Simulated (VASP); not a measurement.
# PtS2 in VASP: further runs

PtS2 is run at these levels: PBE+D3(BJ); tasks: single point.

Everything below comes from runs of VASP 6.6.1. Logs are shortened: lines on timing, memory, paths and dates and some standing lists are left out, and cuts for length are marked.

## (1) The cell of the first run

The cell holds a slab with vacuum, 3 atoms: a = 3.636 Å, b = 3.636 Å, c = 30.825 Å, α = 90.00°, β = 90.00°, γ = 120.00°.

## (2) Single point, PBE+D3(BJ)

Input file INCAR:

```
SYSTEM = PtS2
ALGO = Normal ; DIPOL = 0.5 0.5 0.500
EDIFF = 1E-7 ; ENCUT = 520
GGA = PE ; IDIPOL = 3
ISIF = 2 ; ISMEAR = 0
IVDW = 12 ; LASPH = .True.
LCHARG = .False. ; LDIPOL = .True.
LREAL = .False. ; LWAVE = .False.
NBANDS = 18 ; NELM = 100
PREC = Accurate ; SIGMA = 0.02
```

Input file KPOINTS:

```
k-points
0
Gamma
  9 9 1
  0 0 0
```

Input file POSCAR:

```
PtS2
1.0
    3.6360000000      0.0000000000      0.0000000000
   -1.8180000000      3.1488683682      0.0000000000
    0.0000000000      0.0000000000     30.8254864268
S Pt
2 1
Direct
    0.6666666667      0.3333333333      0.4576162406
    0.3333333333      0.6666666667      0.5423837594
    0.0000000000      0.0000000000      0.5000000000
```

Potentials or basis: VASP PAW PBE potentials, release 64 (S, Pt).

Run with:

```
$ cat potpaw_PBE.64/S/POTCAR potpaw_PBE.64/Pt/POTCAR > POTCAR
$ mpirun -np 1 vasp_std > vasp.out
```

OUTCAR:

```text
SYSTEM = PtS2
   EDIFF = 1E-7
   ENCUT = 520
   GGA = PE
   ISIF = 2
   ISMEAR = 0
   IVDW = 12
   LASPH = .True.
   LREAL = .False.
   NELM = 100
   PREC = Accurate
 IVDW          = 12

 ion  position               nearest neighbor table
   1  0.667  0.333  0.458-   3 2.47   3 2.47   3 2.47
   2  0.333  0.667  0.542-   3 2.47   3 2.47   3 2.47
   3  0.000  0.000  0.500-   1 2.47   2 2.47   1 2.47   2 2.47   1 2.47   2 2.47

  LATTYP: Found a hexagonal cell.
 ALAT       =     3.6360000000
 C/A-ratio  =     8.4778565530

  Lattice vectors:

 A1 = (   3.6360000000,   0.0000000000,   0.0000000000)
 A2 = (  -1.8180000000,   3.1488683682,   0.0000000000)
 A3 = (   0.0000000000,   0.0000000000,  30.8254864268)

Analysis of symmetry for initial positions (statically):
=====================================================================
 Subroutine PRICEL returns:
 Original cell was already a primitive cell.

 Routine SETGRP: Setting up the symmetry group for a
 hexagonal supercell.

 Subroutine GETGRP returns: Found 12 space group operations
 (whereof 12 operations were pure point group operations)
 out of a pool of 24 trial point group operations.

The static configuration has the point symmetry D_3d.

Analysis of symmetry for dynamics (positions and initial velocities):
=====================================================================
 Subroutine PRICEL returns:
 Original cell was already a primitive cell.

 Routine SETGRP: Setting up the symmetry group for a
 hexagonal supercell.

 Subroutine GETGRP returns: Found 12 space group operations
 (whereof 12 operations were pure point group operations)
 out of a pool of 24 trial point group operations.

The dynamic configuration has the point symmetry D_3d.

 Subroutine INISYM returns: Found 12 space group operations
 (whereof 12 operations are pure point group operations),
 and found     1 'primitive' translations

----------------------------------------------------------------------------------------

                                     Primitive cell

  volume of cell :     352.9298

  direct lattice vectors                    reciprocal lattice vectors
     3.636000000  0.000000000  0.000000000     0.275027503  0.158787203  0.000000000
    -1.818000000  3.148868368  0.000000000     0.000000000  0.317574405  0.000000000
     0.000000000  0.000000000 30.825486427     0.000000000  0.000000000  0.032440688

  length of vectors
     3.636000000  3.636000000 30.825486427     0.317574405  0.317574405  0.032440688

  position of ions in fractional coordinates (direct lattice)
     0.666666667  0.333333333  0.457616241
     0.333333333  0.666666667  0.542383759
     0.000000000  0.000000000  0.500000000

  ion indices of the primitive-cell ions
   primitive index   ion index
                 1           1
                 2           2
                 3           3

----------------------------------------------------------------------------------------

 KPOINTS: k-points

Automatic generation of k-mesh.
 Grid dimensions read from file:
 generate k-points for:    9    9    1

 Generating k-lattice:

  Cartesian coordinates                     Fractional coordinates (reciprocal lattice)
     0.030558611  0.017643023  0.000000000     0.111111111 -0.000000000  0.000000000
     0.000000000  0.035286045  0.000000000     0.000000000  0.111111111  0.000000000
     0.000000000  0.000000000  0.032440688     0.000000000  0.000000000  1.000000000

  Length of vectors
     0.035286045  0.035286045  0.032440688

  Shift w.r.t. Gamma in fractional coordinates (k-lattice)
     0.000000000  0.000000000  0.000000000

 Subroutine IBZKPT returns following result:
 ===========================================

 Found     12 irreducible k-points:

 Following reciprocal coordinates:
            Coordinates               Weight
  0.000000  0.000000  0.000000      1.000000
  0.111111  0.000000  0.000000      6.000000
  0.222222  0.000000  0.000000      6.000000
  0.333333  0.000000  0.000000      6.000000
  0.444444  0.000000  0.000000      6.000000
  0.111111  0.111111  0.000000      6.000000
  0.222222  0.111111  0.000000     12.000000
  0.333333  0.111111  0.000000     12.000000
  0.444444  0.111111  0.000000      6.000000
  0.222222  0.222222  0.000000      6.000000
  0.333333  0.222222  0.000000     12.000000
  0.333333  0.333333  0.000000      2.000000
   k-points           NKPTS =     12   k-points in BZ     NKDIM =     12   number of bands    NBANDS=     18
   number of dos      NEDOS =    301   number of ions     NIONS =      3
   total plane-waves  NPLWV = 188160
   dimension x,y,z NGX =    28 NGY =   28 NGZ =  240
   dimension x,y,z NGXF=    56 NGYF=   56 NGZF=  480
   ions per type =               2   1
   NGX,Y,Z   is equivalent  to a cutoff of  12.80, 12.80, 12.94 a.u.
   NGXF,Y,Z  is equivalent  to a cutoff of  25.60, 25.60, 25.89 a.u.
 SYSTEM =  PtS2
   PREC   = accura    normal or accurate (medium, high low for compatibility)
   ISTART =      0    job   : 0-new  1-cont  2-samecut
   ICHARG =      2    charge: 1-file 2-atom 10-const
   ISPIN  =      1    spin polarized calculation?
   LNONCOLLINEAR =      F non collinear calculations
   LSORBIT =      F    spin-orbit coupling
   LASPH  =      T    aspherical Exc in radial PAW
   ENCUT  =  520.0 eV  38.22 Ry    6.18 a.u.   6.76  6.76 57.31*2*pi/ulx,y,z
   NELM   =    100;   NELMIN=  2; NELMDL= -5     # of ELM steps
   EDIFF  = 0.1E-06   stopping-criterion for ELM
   LREAL  =      F    real-space projection
   EDIFFG = 0.1E-05   stopping-criterion for IOM
   NSW    =      0    number of steps for IOM
   IBRION =     -1    ionic relax: 0-MD 1-quasi-New 2-CG
   NFREE  =      0    steps in history (QN), initial steepest desc. (CG)
   ISIF   =      2    stress and relaxation
   ISYM   =      2    0-nonsym 1-usesym 2-fastsym
   POTIM  = 0.5000    time-step for ionic-motion
   TEBEG  =    0.0;   TEEND  =   0.0 temperature during run
   PSTRESS=    0.0 pullay stress
   NELECT =      22.0000    total number of electrons
   NUPDOWN=      -1.0000    fix difference up-down
   EMIN   =  10.00;   EMAX   =-10.00  energy-range for DOS
   EFERMI =   0.00;   METHOD = LEGACY
   ISMEAR =     0;   SIGMA  =   0.02  broadening in eV -4-tet -1-fermi 0-gaus
   EFERMI_NEDOS =   21; number of points for ismear=-14 and -15
   IALGO  =     38    algorithm
   IMIX   =      4    mixing-type and parameters
     AMIX     =   0.40;   BMIX     =  1.00
     AMIX_MAG =   1.60;   BMIX_MAG =  1.00
  volume/ion in A,a.u.               =     117.64       793.90
  Fermi-wavevector in a.u.,A,eV,Ry     =   0.649112  1.226644  5.732765  0.421346
  Thomas-Fermi vector in A             =   1.717963
   LORBIT       =      0    0 simple, 1 ext, 2 COOP (PROOUT), +10 PAW based schemes
   GGA     = PE    functional components
   LHFCALC =     F    Hartree Fock is set to
   AEXX    =    0.0000 exact exchange contribution
   IVDW    =    12    specifies the selected vdW correction
   LEPSILON=     F    determine dielectric tensor
   LRPA    =     F    only Hartree local field effects (RPA)
 non-spin polarized calculation
 Gauss-broadening in eV      SIGMA  =   0.02
  energy-cutoff  :      520.00
  volume of cell :      352.93
 maximum number of plane-waves:      9526
 NGX is ok and might be reduce to    28

 number of electron      22.0000001 magnetization

 dipolmoment           0.000000      0.000000     -0.000000 electrons x Angstroem

 Free energy of the ion-electron system (eV)
  ---------------------------------------------------
  ext. energy  EPLUGINS =         0.00000000
  ---------------------------------------------------
  free energy    TOTEN  =       -15.28781829 eV

  energy without entropy =      -15.28781829  energy(sigma->0) =      -15.28781829

 E-fermi :  -4.4009     XC(G=0):  -2.1150

 val. band max:       -4.5227240055   @ k =   0.1111   0.0000   0.0000
 cond. band min:      -2.8646889088   @ k =   0.2222   0.0000   0.0000
 fundamental gap:      1.6580350967
 Fermi energy:        -4.4009125891

 k-point     1 :       0.0000    0.0000    0.0000
  band No.  band energies     occupation
      1     -17.8098      2.00000
      2     -16.0971      2.00000
      3      -9.2917      2.00000
      4      -9.2917      2.00000
      5      -9.2332      2.00000
      6      -6.9477      2.00000
[... 10 lines left out ...]
     17       1.8838      0.00000
     18       2.2202      0.00000

 k-point     2 :       0.1111    0.0000    0.0000
  band No.  band energies     occupation
      1     -17.6792      2.00000
      2     -16.1102      2.00000
      3      -9.2983      2.00000
      4      -9.2138      2.00000
      5      -9.1013      2.00000
      6      -7.1746      2.00000
[... 10 lines left out ...]
     17       2.2786      0.00000
     18       2.4064      0.00000

 k-point     3 :       0.2222    0.0000    0.0000
  band No.  band energies     occupation
      1     -17.3200      2.00000
      2     -16.1450      2.00000
      3      -9.2653      2.00000
      4      -9.0346      2.00000
      5      -8.7732      2.00000
      6      -7.9054      2.00000
[... 10 lines left out ...]
     17       2.6792      0.00000
     18       2.9587      0.00000

 k-point     4 :       0.3333    0.0000    0.0000
  band No.  band energies     occupation
      1     -16.8472      2.00000
      2     -16.1843      2.00000
      3      -9.4643      2.00000
      4      -8.8998      2.00000
      5      -8.7246      2.00000
      6      -8.0023      2.00000
[... 10 lines left out ...]
     17       3.3521      0.00000
     18       3.6448      0.00000

 k-point     5 :       0.4444    0.0000    0.0000
  band No.  band energies     occupation
      1     -16.4975      2.00000
      2     -16.1936      2.00000
      3     -10.0539      2.00000
      4      -8.8717      2.00000
      5      -8.3122      2.00000
      6      -7.7972      2.00000
[... 10 lines left out ...]
     17       4.1643      0.00000
     18       4.9068      0.00000

 k-point     6 :       0.1111    0.1111    0.0000
  band No.  band energies     occupation
      1     -17.4336      2.00000
      2     -16.1343      2.00000
      3      -9.2635      2.00000
      4      -9.0988      2.00000
      5      -8.8735      2.00000
      6      -7.4672      2.00000
[... 10 lines left out ...]
     17       2.5559      0.00000
     18       2.7723      0.00000

 k-point     7 :       0.2222    0.1111    0.0000
  band No.  band energies     occupation
      1     -17.0113      2.00000
      2     -16.1729      2.00000
      3      -9.1876      2.00000
      4      -9.0325      2.00000
      5      -8.6401      2.00000
      6      -8.0287      2.00000
[... 10 lines left out ...]
     17       3.2464      0.00000
     18       3.4600      0.00000

 k-point     8 :       0.3333    0.1111    0.0000
  band No.  band energies     occupation
      1     -16.5803      2.00000
      2     -16.2014      2.00000
      3      -9.6981      2.00000
      4      -8.9475      2.00000
      5      -8.4520      2.00000
      6      -7.8062      2.00000
[... 10 lines left out ...]
     17       3.8791      0.00000
     18       4.3738      0.00000

 k-point     9 :       0.4444    0.1111    0.0000
  band No.  band energies     occupation
      1     -16.4031      2.00000
      2     -16.1947      2.00000
      3     -10.0214      2.00000
      4      -8.9347      2.00000
      5      -8.1070      2.00000
      6      -7.7946      2.00000
[... 10 lines left out ...]
     17       4.5620      0.00000
     18       4.6711      0.00000

 k-point    10 :       0.2222    0.2222    0.0000
  band No.  band energies     occupation
      1     -16.6141      2.00000
      2     -16.2049      2.00000
      3      -9.3672      2.00000
      4      -8.9615      2.00000
      5      -8.5147      2.00000
      6      -7.9446      2.00000
[... 10 lines left out ...]
     17       4.1806      0.00000
     18       4.2770      0.00000

 k-point    11 :       0.3333    0.2222    0.0000
  band No.  band energies     occupation
      1     -16.3280      2.00000
      2     -16.2160      2.00000
      3      -9.6259      2.00000
      4      -8.9879      2.00000
      5      -8.4370      2.00000
      6      -7.7834      2.00000
[... 10 lines left out ...]
     17       4.6444      0.00000
     18       5.1016      0.00000

 k-point    12 :       0.3333    0.3333    0.0000
  band No.  band energies     occupation
      1     -16.2226      2.00000
      2     -16.2226      2.00000
      3      -9.2767      2.00000
      4      -9.0040      2.00000
      5      -9.0040      2.00000
      6      -7.6307      2.00000
[... 10 lines left out ...]
     17       4.8980      0.00000
     18       4.9723      0.00000

------------------------ aborting loop because EDIFF is reached ----------------------------------------

 vacuum level on the upper side and lower side of the slab       (xc-potential included)        -0.007        -0.007

 Edisp (eV)   -0.77402

 E8    (eV) :    -0.3336

  FORCE on cell =-STRESS in cart. coord.  units (eV):
  Direction    XX          YY          ZZ          XY          YZ          ZX
  --------------------------------------------------------------------------------------
  -------------------------------------------------------------------------------------
  Total      -4.43565    -4.43565    -3.44883     0.00000    -0.00000     0.00000
  in kB     -20.13630   -20.13630   -15.65649     0.00000    -0.00000     0.00000
  external pressure =      -18.64 kB  Pullay stress =        0.00 kB

 VOLUME and BASIS-vectors are now :
 -----------------------------------------------------------------------------
  energy-cutoff  :      520.00
  volume of cell :      352.93
      direct lattice vectors                 reciprocal lattice vectors
     3.636000000  0.000000000  0.000000000     0.275027503  0.158787203  0.000000000
    -1.818000000  3.148868368  0.000000000     0.000000000  0.317574405  0.000000000
     0.000000000  0.000000000 30.825486427     0.000000000  0.000000000  0.032440688

 POSITION                                       TOTAL-FORCE (eV/Angst)
 -----------------------------------------------------------------------------------
      1.81800      1.04962     14.10624        -0.000000      0.000000      1.309015
     -0.00000      2.09925     16.71924         0.000000     -0.000000     -1.309015
      0.00000      0.00000     15.41274        -0.000000      0.000000     -0.000000
 -----------------------------------------------------------------------------------
    total drift:                               -0.000000     -0.000000      0.000000

  FREE ENERGIE OF THE ION-ELECTRON SYSTEM (eV)
  ---------------------------------------------------
  free  energy   TOTEN  =       -16.0618352470 eV

  energy  without entropy=      -16.0618352470  energy(sigma->0) =      -16.06183525

 vacuum level on the upper side and lower side of the slab         1.879         1.879
```

Run time: 1.8 min. Hardware: 1 thread of Intel Xeon Platinum 8559C (Emerald Rapids), shared host; peak memory 0.49 GiB.

Results:

| Quantity | Value |
| --- | --- |
| Free energy | -16.0618 eV |
| Largest force | 1.309 eV/Å |
| Band gap on the k mesh | 1.66 eV (least direct gap 1.73 eV) |
| Dispersion energy per atom | -0.258 eV |

Forces on the atoms (eV/Å):
```
S    0.000  0.000  1.309
S    0.000  0.000 -1.309
Pt   0.000  0.000  0.000
```

Levels at points of the mesh, in eV from the valence-band top:
```tsv
k point	band 7	band 8	band 9	band 10	band 11	band 12	band 13	band 14	band 15	band 16
(0.00, 0.00, 0.00)	-2.42	-0.84	-0.58	-0.14	-0.14	2.86	2.86	5.22	6.00	6.22
```

Caveat: spin-orbit coupling is left out, which moves the levels of the heavy elements.

## (3) Single point, PBE+D3(BJ)

Input file INCAR:

```
PREC = Accurate ; ENCUT = 520
EDIFF = 1E-6 ; ISMEAR = 0
SIGMA = 0.02 ; LREAL = F
LASPH = T ; NELM = 100
ALGO = Normal ; ISIF = 2
LWAVE = F ; LCHARG = F
LDIPOL = T ; IDIPOL = 3
DIPOL = 0.5 0.5 0.500 ; GGA = PE
IVDW = 12 ; NBANDS = 18
```

Input file KPOINTS:

```
regular mesh
0
Gamma
  9 9 1
```

Input file POSCAR:

```
PtS2
1.0
    3.6360000000      0.0000000000      0.0000000000
   -1.8180000000      3.1488683682      0.0000000000
    0.0000000000      0.0000000000     30.8254864268
S Pt
2 1
Direct
    0.6666666667      0.3333333333      0.4611198350
    0.3333333333      0.6666666667      0.5388801650
    0.0000000000      0.0000000000      0.5000000000
```

Potentials or basis: VASP PAW PBE potentials, release 64 (S, Pt).

Run with:

```
$ cat potpaw_PBE.64/S/POTCAR potpaw_PBE.64/Pt/POTCAR > POTCAR
$ mpirun -np 1 vasp_std > vasp.out
```

Wall time 1.8 min (1 thread of Intel Xeon Platinum 8559C (Emerald Rapids), shared host); peak memory 0.49 GiB.

It converged, with:

| Item | Value |
| --- | --- |
| Free energy | -16.2222 eV |
| Largest force | 0.140 eV/Å |
| Band gap on the k mesh | 1.74 eV (least direct gap 1.77 eV) |
| Dispersion energy per atom | -0.263 eV |

Forces on the atoms (eV/Å):
```
S    0.000  0.000  0.140
S    0.000  0.000 -0.140
Pt   0.000  0.000  0.000
```

Levels at points of the mesh, in eV from the valence-band top:
```tsv
k point	band 8	band 9	band 10	band 11	band 12	band 13	band 14	band 15
(0.00, 0.00, 0.00)	-0.67	-0.53	-0.32	-0.32	3.14	3.14	5.37	5.84
```

Caveat: spin-orbit coupling is left out, which moves the levels of the heavy elements.

(Part 1 of 2 ends here.)
